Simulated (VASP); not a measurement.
# Sb3Se2 (R-3m) in VASP: single point with PBE

Aim: the single point of Sb3Se2 with PBE.

Program: VASP 6.6.1. These are calculated values, not measurements. Logs are shortened: lines on timing, memory, paths and dates and some standing lists are left out, and cuts for length are marked.

## 1. The cell of the first run

Symmetry: R-3m, No. 166, trigonal system. Conventional cell: a = 4.134 Å, b = 4.134 Å, c = 28.949 Å, α = 90.00°, β = 90.00°, γ = 120.00°. Within 3.8 Å of Sb (site symmetry 3m) lie 3 Sb at 2.90 Å and 3 Se at 3.35 Å. Sb (site symmetry -3m) has 6 Se at 2.90 Å within 3.8 Å. Within 3.8 Å of Se (site symmetry 3m) lie 6 Sb at 2.90 to 3.35 Å.

## 2. Single point, PBE

INCAR

```
ALGO = Normal ; EDIFF = 1E-6
ENCUT = 500 ; GGA = PE
GGA_COMPAT = F ; ISIF = 2
ISMEAR = 0 ; LASPH = T
LCHARG = F ; LREAL = F
LWAVE = F ; NBANDS = 38
NELM = 120 ; PREC = Accurate
SIGMA = 0.2
```

KPOINTS

```
k-points
0
Gamma
  6 4 6
```

POSCAR

```
Sb3Se2
1.0
   -4.1342065205      0.0000000000      0.0000000000
    0.0000000000      7.1606557425      0.0000000000
    2.0671032602     -1.1934426238     -9.6495203760
Sb Se
6 4
Direct
    0.7925827627      0.5975275876      0.5851655255
    0.2925827627      0.0975275876      0.5851655255
    0.7074172373      0.9024724124      0.4148344745
    0.2074172373      0.4024724124      0.4148344745
    1.0000000000      1.0000000000      1.0000000000
    0.5000000000      0.5000000000      0.0000000000
    0.4142503437      0.8047501146      0.8285006875
    0.9142503437      0.3047501146      0.8285006875
    0.0857496563      0.6952498854      0.1714993125
    0.5857496563      0.1952498854      0.1714993125
```

Potentials or basis: VASP PAW PBE potentials, release 64 (Sb, Se).

On the command line:

```sh
cat potpaw_PBE.64/Sb/POTCAR potpaw_PBE.64/Se/POTCAR > POTCAR
mpirun -np 1 vasp_std > vasp.out
```

OUTCAR:

```text
EDIFF = 1E-6
   ENCUT = 500
   GGA = PE
   ISIF = 2
   ISMEAR = 0
   LASPH = T
   LREAL = F
   NELM = 120
   PREC = Accurate

 ion  position               nearest neighbor table
   1  0.793  0.598  0.585-   4 2.90   3 2.90   4 2.90
   2  0.293  0.098  0.585-   3 2.90   4 2.90   3 2.90
   3  0.707  0.902  0.415-   2 2.90   1 2.90   2 2.90
   4  0.207  0.402  0.415-   1 2.90   2 2.90   1 2.90
   5  0.000  0.000  0.000-   7 2.90  10 2.90  10 2.90   7 2.90   8 2.90   9 2.90
   6  0.500  0.500  0.000-   8 2.90   9 2.90   9 2.90   8 2.90  10 2.90   7 2.90
   7  0.414  0.805  0.829-   5 2.90   5 2.90   6 2.90
   8  0.914  0.305  0.829-   6 2.90   6 2.90   5 2.90
   9  0.086  0.695  0.171-   6 2.90   6 2.90   5 2.90
  10  0.586  0.195  0.171-   5 2.90   5 2.90   6 2.90

  LATTYP: Found a base centered monoclinic cell.
 ALAT       =    19.4460843136
 B/A-ratio  =     0.2125984056
 C/A-ratio  =     0.3682312401
 COS(beta)  =    -0.1227437467

  Lattice vectors:

 A1 = (   2.0671032602,  -1.1934426238,  -9.6495203760)
 A2 = (  -2.0671032603,  -1.1934426238,  -9.6495203760)
 A3 = (   0.0000000000,   7.1606557425,   0.0000000000)

Analysis of symmetry for initial positions (statically):
=====================================================================
 Subroutine PRICEL returns following result:

  LATTYP: Found a trigonal (rhomboedric) cell.
 ALAT       =     9.9403452994
 COS(alpha) =     0.9135128875

  Lattice vectors:

 A1 = (  -0.0000000000,   2.3868852474,  -9.6495203760)
 A2 = (   2.0671032602,  -1.1934426238,  -9.6495203760)
 A3 = (  -2.0671032603,  -1.1934426238,  -9.6495203760)

   2 primitive cells build up your supercell.

 Routine SETGRP: Setting up the symmetry group for a
 base centered monoclinic supercell.

 Subroutine GETGRP returns: Found  4 space group operations
 (whereof  4 operations were pure point group operations)
 out of a pool of  4 trial point group operations.

The static configuration has the point symmetry C_2h.

Analysis of symmetry for dynamics (positions and initial velocities):
=====================================================================
 Subroutine PRICEL returns following result:

  LATTYP: Found a trigonal (rhomboedric) cell.
 ALAT       =     9.9403452994
 COS(alpha) =     0.9135128875

  Lattice vectors:

 A1 = (  -0.0000000000,   2.3868852474,  -9.6495203760)
 A2 = (   2.0671032602,  -1.1934426238,  -9.6495203760)
 A3 = (  -2.0671032603,  -1.1934426238,  -9.6495203760)

   2 primitive cells build up your supercell.

 Routine SETGRP: Setting up the symmetry group for a
 base centered monoclinic supercell.

 Subroutine GETGRP returns: Found  4 space group operations
 (whereof  4 operations were pure point group operations)
 out of a pool of  4 trial point group operations.

The dynamic configuration has the point symmetry C_2h.

 Subroutine INISYM returns: Found  4 space group operations
 (whereof  4 operations are pure point group operations),
 and found     2 'primitive' translations

----------------------------------------------------------------------------------------

                                     Primitive cell

  volume of cell :     142.8304

  direct lattice vectors                    reciprocal lattice vectors
    -0.000000000  2.386885247 -9.649520376    -0.000000000  0.279304029 -0.034544031
     2.067103260 -1.193442624 -9.649520376     0.241884385 -0.139652015 -0.034544031
    -2.067103260 -1.193442624 -9.649520376    -0.241884385 -0.139652015 -0.034544031

  length of vectors
     9.940345299  9.940345299  9.940345299     0.281432107  0.281432107  0.281432107

  position of ions in fractional coordinates (direct lattice)
     0.195055175  0.195055175  0.195055175
     0.804944825  0.804944825  0.804944825
     0.000000000  0.000000000  1.000000000
     0.609500229  0.609500229  0.609500229
     0.390499771  0.390499771  0.390499771

  ion indices of the primitive-cell ions
   primitive index   ion index
                 1           1
                 2           3
                 3           6
                 4           8
                 5           9

----------------------------------------------------------------------------------------

 KPOINTS: k-points

Automatic generation of k-mesh.
 Grid dimensions read from file:
 generate k-points for:    6    4    6

 Generating k-lattice:

  Cartesian coordinates                     Fractional coordinates (reciprocal lattice)
    -0.040314064  0.000000000 -0.008636008     0.166666667  0.000000000 -0.000000000
     0.000000000  0.034913004 -0.004318004     0.000000000  0.250000000 -0.000000000
     0.000000000  0.000000000 -0.017272016     0.000000000  0.000000000  0.166666667

  Length of vectors
     0.041228684  0.035179013  0.017272016

  Shift w.r.t. Gamma in fractional coordinates (k-lattice)
     0.000000000  0.000000000  0.000000000

 Subroutine IBZKPT returns following result:
 ===========================================

 Found     47 irreducible k-points:

 Following reciprocal coordinates:
            Coordinates               Weight
  0.000000  0.000000  0.000000      1.000000
  0.166667  0.000000  0.000000      4.000000
  0.333333  0.000000 -0.000000      4.000000
  0.500000  0.000000 -0.000000      2.000000
  0.000000  0.250000 -0.000000      2.000000
  0.166667  0.250000  0.000000      4.000000
[... 16 lines left out ...]
  0.500000  0.250000  0.166667      4.000000
 -0.333333  0.250000  0.166667      4.000000
 [... further k-points ...]
   k-points           NKPTS =     47   k-points in BZ     NKDIM =     47   number of bands    NBANDS=     38
   number of dos      NEDOS =    301   number of ions     NIONS =     10
   total plane-waves  NPLWV = 116640
   dimension x,y,z NGX =    30 NGY =   54 NGZ =   72
   dimension x,y,z NGXF=    60 NGYF=  108 NGZF=  144
   ions per type =               6   4
   NGX,Y,Z   is equivalent  to a cutoff of  12.06, 12.54, 12.04 a.u.
   NGXF,Y,Z  is equivalent  to a cutoff of  24.13, 25.07, 24.08 a.u.
 SYSTEM =  unknown system
   PREC   = accura    normal or accurate (medium, high low for compatibility)
   ISTART =      0    job   : 0-new  1-cont  2-samecut
   ICHARG =      2    charge: 1-file 2-atom 10-const
   ISPIN  =      1    spin polarized calculation?
   LNONCOLLINEAR =      F non collinear calculations
   LSORBIT =      F    spin-orbit coupling
   LASPH  =      T    aspherical Exc in radial PAW
   ENCUT  =  500.0 eV  36.75 Ry    6.06 a.u.   7.54 13.06 18.12*2*pi/ulx,y,z
   NELM   =    120;   NELMIN=  2; NELMDL= -5     # of ELM steps
   EDIFF  = 0.1E-05   stopping-criterion for ELM
   LREAL  =      F    real-space projection
   EDIFFG = 0.1E-04   stopping-criterion for IOM
   NSW    =      0    number of steps for IOM
   IBRION =     -1    ionic relax: 0-MD 1-quasi-New 2-CG
   NFREE  =      0    steps in history (QN), initial steepest desc. (CG)
   ISIF   =      2    stress and relaxation
   ISYM   =      2    0-nonsym 1-usesym 2-fastsym
   POTIM  = 0.5000    time-step for ionic-motion
   TEBEG  =    0.0;   TEEND  =   0.0 temperature during run
   PSTRESS=    0.0 pullay stress
   NELECT =      54.0000    total number of electrons
   NUPDOWN=      -1.0000    fix difference up-down
   EMIN   =  10.00;   EMAX   =-10.00  energy-range for DOS
   EFERMI =   0.00;   METHOD = LEGACY
   ISMEAR =     0;   SIGMA  =   0.20  broadening in eV -4-tet -1-fermi 0-gaus
   EFERMI_NEDOS =   21; number of points for ismear=-14 and -15
   IALGO  =     38    algorithm
   IMIX   =      4    mixing-type and parameters
     AMIX     =   0.40;   BMIX     =  1.00
     AMIX_MAG =   1.60;   BMIX_MAG =  1.00
  volume/ion in A,a.u.               =      28.57       192.77
  Fermi-wavevector in a.u.,A,eV,Ry     =   0.939556  1.775503 12.010745  0.882765
  Thomas-Fermi vector in A             =   2.066879
   LORBIT       =      0    0 simple, 1 ext, 2 COOP (PROOUT), +10 PAW based schemes
   GGA     = PE    functional components
   LHFCALC =     F    Hartree Fock is set to
   AEXX    =    0.0000 exact exchange contribution
   IVDW    =     0    specifies the selected vdW correction
   LEPSILON=     F    determine dielectric tensor
   LRPA    =     F    only Hartree local field effects (RPA)
 non-spin polarized calculation
 Gauss-broadening in eV      SIGMA  =   0.20
  energy-cutoff  :      500.00
  volume of cell :      285.66
 maximum number of plane-waves:      7310
   NGX = 15   NGY = 27   NGZ = 37

 number of electron      53.9999999 magnetization

 Free energy of the ion-electron system (eV)
  ---------------------------------------------------
  ext. energy  EPLUGINS =         0.00000000
  ---------------------------------------------------
  free energy    TOTEN  =       -40.05140316 eV

  energy without entropy =      -39.93460214  energy(sigma->0) =      -39.99300265

 E-fermi :   5.2950     XC(G=0):  -9.3993

 val. band max:        5.2935388118   @ k =   0.0000  -0.2500   0.3333
 cond. band min:       5.3127989011   @ k =  -0.1667   0.2500   0.0000
 fundamental gap:      0.0192600893
 Fermi energy:         5.2949837605

 k-point     1 :       0.0000    0.0000    0.0000
  band No.  band energies     occupation
      1      -8.4903      2.00000
      2      -7.4078      2.00000
      3      -7.2494      2.00000
      4      -7.1128      2.00000
      5      -6.1299      2.00000
      6      -4.3869      2.00000
[... 30 lines left out ...]
     37       8.2383      0.00000
     38       9.0097      0.00000

 k-point     2 :       0.1667    0.0000    0.0000
  band No.  band energies     occupation
      1      -8.3288      2.00000
      2      -7.3333      2.00000
      3      -7.1821      2.00000
      4      -7.0606      2.00000
      5      -5.9038      2.00000
      6      -4.1751      2.00000
[... 30 lines left out ...]
     37       8.6292      0.00000
     38       8.8457      0.00000
[... 859 lines left out ...]
     37       9.1228      0.00000
     38       9.1769      0.00000

 k-point    24 :      -0.3333    0.2500    0.1667
  band No.  band energies     occupation
      1      -7.8017      2.00000
      2      -7.2402      2.00000
      3      -7.1145      2.00000
      4      -7.0172      2.00000
      5      -5.1594      2.00000
      6      -4.1676      2.00000
[... 30 lines left out ...]
     37       9.3645      0.00000
     38       9.5357      0.00000

 [... further k-points ...]

------------------------ aborting loop because EDIFF is reached ----------------------------------------

  FORCE on cell =-STRESS in cart. coord.  units (eV):
  Direction    XX          YY          ZZ          XY          YZ          ZX
  --------------------------------------------------------------------------------------
  -------------------------------------------------------------------------------------
  Total        0.4271546     -0.0195642     -0.3578193      0.0000000      0.0686563     -0.0000000
  in kB        2.3957690     -0.1097291     -2.0068903      0.0000000      0.3850708     -0.0000000
  external PRESSURE =       0.0930499 kB  Pullay stress =       0.0000000 kB

 VOLUME and BASIS-vectors are now :
 -----------------------------------------------------------------------------
  energy-cutoff  :      500.00
  volume of cell :      285.66
      direct lattice vectors                 reciprocal lattice vectors
    -4.134206521  0.000000000  0.000000000    -0.241884385  0.000000000 -0.051816047
     0.000000000  7.160655743  0.000000000     0.000000000  0.139652015 -0.017272016
     2.067103260 -1.193442624 -9.649520376     0.000000000  0.000000000 -0.103632094

 POSITION                                       TOTAL-FORCE (eV/Angst)
 -----------------------------------------------------------------------------------
     -2.06710      3.58033     -5.64657        -0.000000     -0.020306     -0.069597
      0.00000      0.00000     -5.64657        -0.000000     -0.020306     -0.069597
     -2.06710      5.96721     -4.00295         0.000000      0.020306      0.069597
     -0.00000      2.38689     -4.00295         0.000000      0.020306      0.069597
      0.00000      0.00000      0.00000        -0.000000     -0.000000      0.000000
     -2.06710      3.58033      0.00000        -0.000000     -0.000000      0.000000
      0.00000      4.77377     -7.99463         0.000000     -0.010902      0.015862
     -2.06710      1.19344     -7.99463         0.000000     -0.010902      0.015862
     -0.00000      4.77377     -1.65489        -0.000000      0.010902     -0.015862
     -2.06710      1.19344     -1.65489        -0.000000      0.010902     -0.015862
 -----------------------------------------------------------------------------------
    total drift:                               -0.000000      0.000000      0.000000

  FREE ENERGIE OF THE ION-ELECTRON SYSTEM (eV)
  ---------------------------------------------------
  free  energy   TOTEN  =       -40.0514031560 eV

  energy  without entropy=      -39.9346021441  energy(sigma->0) =      -39.99300265
```

Run time: 8.7 min. Hardware: 1 thread of Oxide Virtual Turin-like, shared host; peak memory 0.53 GiB.

Results:

```
Free energy            : -40.0514 eV
Pressure               : 0.0 GPa
Largest force          : 0.072 eV/Å
Band gap on the k mesh : zero (bands 27 and 28 overlap by 0.80 eV)
```

Forces in eV/Å, atoms in the order of the input:
```
Sb   0.000 -0.020 -0.070
Sb   0.000 -0.020 -0.070
Sb   0.000  0.020  0.070
Sb   0.000  0.020  0.070
Sb   0.000  0.000  0.000
Sb   0.000  0.000  0.000
Se   0.000 -0.011  0.016
Se   0.000 -0.011  0.016
Se   0.000  0.011 -0.016
Se   0.000  0.011 -0.016
```

Caveat: spin-orbit coupling is left out, which moves the levels of the heavy elements.
